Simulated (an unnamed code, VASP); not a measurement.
## TiSe3 in VASP and in the unnamed code

```xyz
4
Lattice="4.6379 0.0000 0.0000 -2.3190 4.0165 0.0000 0.0000 0.0000 6.2007" Properties=species:S:1:pos:R:3 pbc="T T T"
Ti    0.0000    0.0000    3.1004
Se    2.4863    0.0000    0.0000
Se   -1.2432    2.1532    0.0000
Se    1.0758    1.8633    0.0000
```

Alike in both runs: task single point; functional PBE; k mesh 6 × 6 × 4; occupations gaussian, width 0.1 eV; collinear spin.

|  | VASP | unnamed code |
| --- | --- | --- |
| version | VASP 6.6.1 | unnamed code |
| potentials or method | VASP PAW PBE potentials, release 64 (Ti_sv, Se) | scalar-relativistic, plane waves, PAW |
| plane-wave cutoff (eV) | 520 | 420 |
| valence electrons in the cell | 30 | 60 |

VASP gave:

| Quantity | Value |
| --- | --- |
| gap on the k mesh at the Fermi level (eV) | none |
| pressure (GPa) | 18.0 |
| traceless stress, the component that is largest in VASP (GPa) | -26.44 |
| rms of the force components (eV/Å) | 0.531 |
| net moment per atom (μB) | 0.64 |
| size of the moment on the site where the two differ most (μB) | 1.95 |

Task: What did the unnamed code give for the same quantities?

Result: gap on the k mesh at the Fermi level (eV): none; pressure (GPa): 17.8; traceless stress, the component that is largest in VASP (GPa): -26.19; rms of the force components (eV/Å): 0.524; net moment per atom (μB): 0.64; size of the moment on the site where the two differ most (μB): 2.32.

Site moments also hang on the region over which each program counts them. Atom by atom the forces differ by 0.007 eV/Å (rms over components). A gap of «none» marks a metal or a gap that the smearing closes. VASP's potentials hold 30 valence electrons a cell and the unnamed code's 60, so a difference there can come from the potentials and not from the codes.

Cost of the runs:

|  | VASP | unnamed code |
| --- | --- | --- |
| wall time | not given | 53 s |
| run on | 1 core | 1 thread |
| processor | Intel Xeon Platinum 8488C (Sapphire Rapids) | Intel Xeon at 2.5 GHz (Skylake/Cascade Lake) |
| launch command | `mpirun -np 1 vasp_std > vasp.out` | `dft run input.yaml --threads 1 --pin off --max-ram 2560MiB --backend cpu --events-out ev --progress --plain --runs-dir out` |

Each run was timed once on a shared host, so it is rough. A time includes anything else that the run computed. The unnamed code was a development build. These times show the scale of the cost.
